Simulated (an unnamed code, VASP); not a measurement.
# Tl3Cu: VASP beside the unnamed code

```
Tl Cu
1.0
     4.60699    0.00000    0.00000
     0.00000    4.60699    0.00000
     0.00000    0.00000    4.60699
Tl Cu
3 1
Direct
  0.00000 0.50000 0.50000
  0.50000 0.00000 0.50000
  0.50000 0.50000 0.00000
  0.00000 0.00000 0.00000
```

Alike in both runs: task relaxation of cell and atoms; functional PBE; k mesh 10 × 10 × 10; occupations gaussian, width 0.1 eV; no spin polarisation.

|  | VASP | unnamed code |
| --- | --- | --- |
| version | VASP 6.6.1 | unnamed code |
| potentials or method | VASP PAW PBE potentials, release 64 (Tl_d, Cu) | scalar-relativistic, plane waves, PAW |
| plane-wave cutoff (eV) | 600 | 420 |
| valence electrons in the cell | 50 | 58 |

The unnamed code gave:

- gap on the k mesh at the Fermi level, each at its own relaxed structure (eV): none
- relaxed volume (Å³/atom): 26.22
- relaxed length of the cell vector where the two differ most in proportion (Å): 4.716

Question: Which values does VASP return?

Answer: gap on the k mesh at the Fermi level, each at its own relaxed structure (eV): none; relaxed volume (Å³/atom): 26.24; relaxed length of the cell vector where the two differ most in proportion (Å): 4.717.

A gap of «none» marks a metal or a gap that the smearing closes. VASP's potentials hold 50 valence electrons a cell and the unnamed code's 58, so a difference there can come from the potentials and not from the codes.

Neither program's run includes spin-orbit coupling.

Run times:

|  | VASP | unnamed code |
| --- | --- | --- |
| wall time | not given | 45 s |
| run on | 1 core | 1 thread |
| processor | Intel Xeon Platinum 8488C (Sapphire Rapids) | Arm Neoverse V1 |
| launch command | `mpirun -np 1 vasp_std > vasp.out` | `dft run input.yaml --threads 1 --pin off --max-ram 2560MiB --backend cpu --events-out ev --progress --plain --runs-dir out` |

Each time is that of a single run on a host shared with other jobs, which can slow it. The unnamed code's time covers its whole relaxation, of 4 steps. The unnamed code was a development build.
